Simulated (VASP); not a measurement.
A run of VASP 6.6.1 is set up as follows.

INCAR

```
PREC     = Accurate       # precision mode
ENCUT    = 400            # plane-wave cutoff, eV
EDIFF    = 1E-8           # SCF threshold, eV
ISMEAR   = -1             # smearing method
SIGMA    = 0.05           # smearing width, eV
LREAL    = F              # projectors in reciprocal space
LASPH    = T              # aspherical terms in the spheres
NELM     = 120            # most SCF steps
ALGO     = Normal         # electronic algorithm
ISIF     = 2              # what is computed and relaxed
LWAVE    = F              # write WAVECAR
LCHARG   = F              # write CHGCAR
GGA      = PE             # functional
LEFG     = T            
NBANDS   = 10             # bands
GGA_COMPAT= F
```

Contents of KPOINTS:

```
Automatic mesh
0
Gamma
  15 15 15
```

The input POSCAR:

```
Cs
1.0
    5.0212038749      0.0000000000      0.0000000000
    0.0000000000      5.0212038749      0.0000000000
    0.0000000000      0.0000000000      5.0212038749
Cs
1
Direct
    0.0000000000      0.0000000000      0.0000000000
```

Potentials or basis: VASP PAW PBE potentials, release 64 (Cs_sv).

Launch:

```console
$ cat potpaw_PBE.64/Cs_sv/POTCAR > POTCAR
$ mpirun -np 1 vasp_std > vasp.out
```

Question: What does it give for the pressure?

Answer: 0.0 GPa.

Question: What does it give for the band gap on the k mesh?

Answer: Zero (an odd number of electrons rules out a gap without spin polarisation).

Caveat: spin-orbit coupling is left out, which moves the levels of the heavy elements.

The VASP run behind this needed 2.5 min (wall time) on one MPI rank of Intel Xeon 8481C. The host was shared with other jobs.
